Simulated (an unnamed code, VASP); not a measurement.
## BaTiO3 in VASP and in the unnamed code

```
CELL_PARAMETERS angstrom
2.80108 1.54563 2.35630
-2.92506 1.76036 2.35630
0.12397 -3.30599 2.35630
ATOMIC_POSITIONS crystal
Ba 0.00495 0.00495 0.00495
Ti 0.51919 0.51919 0.51919
O 0.48839 0.48839 0.97777
O 0.48839 0.97777 0.48839
O 0.97777 0.48839 0.48839
```

Change from the starting cell: strain -0.0750 x Voigt [0, 0, 0, 0, 0, 1], atoms carried along.

Alike in both runs: task single point; functional PBE; k mesh 6 × 6 × 6; occupations gaussian, width 0.05 eV; no spin polarisation.

|  | VASP | unnamed code |
| --- | --- | --- |
| version | VASP 6.6.1 | unnamed code |
| potentials or method | VASP PAW PBE potentials, release 64 (Ba_sv, Ti_sv, O) | scalar-relativistic, plane waves, PAW |
| plane-wave cutoff (eV) | 520 | 420 |
| valence electrons in the cell | 40 | 40 |

The unnamed code gave:

| Item | Value |
| --- | --- |
| gap on the k mesh at the Fermi level (eV) | 2.43 |
| least direct gap on the mesh (eV) | 2.86 |
| pressure (GPa) | 0.7 |
| traceless stress, the component that is largest in VASP (GPa) | 7.73 |
| rms of the force components (eV/Å) | 0.181 |

**Question.** Estimate VASP's values.

**Answer.** gap on the k mesh at the Fermi level (eV): 2.40; least direct gap on the mesh (eV): 2.85; pressure (GPa): 2.3; traceless stress, the component that is largest in VASP (GPa): 7.97; rms of the force components (eV/Å): 0.195.

Atom by atom the forces differ by 0.037 eV/Å (rms over components). With one functional, cell and mesh, what is left measures potentials, basis and numerics.

Neither program's run includes spin-orbit coupling.

Run times:

|  | VASP | unnamed code |
| --- | --- | --- |
| wall time | not given | 15 s |
| run on | 1 core | 1 thread |
| processor | virtual AMD Turin | Arm Neoverse V2 |
| launch command | `mpirun -np 1 vasp_std > vasp.out` | `dft run input.yaml --threads 1 --pin off --max-ram 2560MiB --backend cpu --events-out ev --progress --plain --runs-dir out` |

Each time is that of a single run on a host shared with other jobs, which can slow it. A time includes anything else that the run computed. The unnamed code was a development build. These times show the scale of the cost.
